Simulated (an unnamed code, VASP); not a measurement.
BAs: VASP beside the unnamed code

```
CELL_PARAMETERS angstrom
0.00000 2.36630 2.36630
2.36630 0.00000 2.36630
2.36630 2.36630 0.00000
ATOMIC_POSITIONS crystal
B 0.00000 0.00000 0.00000
As 0.25000 0.25000 0.25000
```

Alike in both runs: task single point; functional LDA; k mesh 8 × 8 × 8; occupations gaussian, width 0.02 eV; no spin polarisation.

|  | VASP | unnamed code |
| --- | --- | --- |
| version | VASP 6.6.1 | unnamed code |
| potentials or method | VASP PAW LDA potentials, release 64 (B, As_d) | scalar-relativistic, plane waves, PAW |
| plane-wave cutoff (eV) | 560 | 420 |
| valence electrons in the cell | 18 | 18 |

VASP gave:

```
gap on the k mesh at the Fermi level (eV) : 1.12
least direct gap on the mesh (eV)         : 3.28
pressure (GPa)                            : 1.0
```

Task: Which values does the unnamed code return?

Result: gap on the k mesh at the Fermi level (eV): 1.12; least direct gap on the mesh (eV): 3.29; pressure (GPa): 0.0.

LDA's correlation is that of Perdew and Zunger in VASP and of Perdew and Wang (1992) in the unnamed code.

Cost of the runs:

|  | VASP | unnamed code |
| --- | --- | --- |
| wall time | not given | 0.71 s |
| run on | 1 core | 4 threads |
| processor | Intel Xeon Platinum 8559C (Emerald Rapids) | virtual AMD Turin (Zen 5) |
| launch command | `mpirun -np 1 vasp_std > vasp.out` | `dft run input.yaml --threads 4 --pin off --max-ram 12288MiB --backend cpu --events-out ev --progress --plain --runs-dir out` |

Each time is that of a single run on a host shared with other jobs, which can slow it. A run may also have computed things that aren't shown. The unnamed code was a development build.
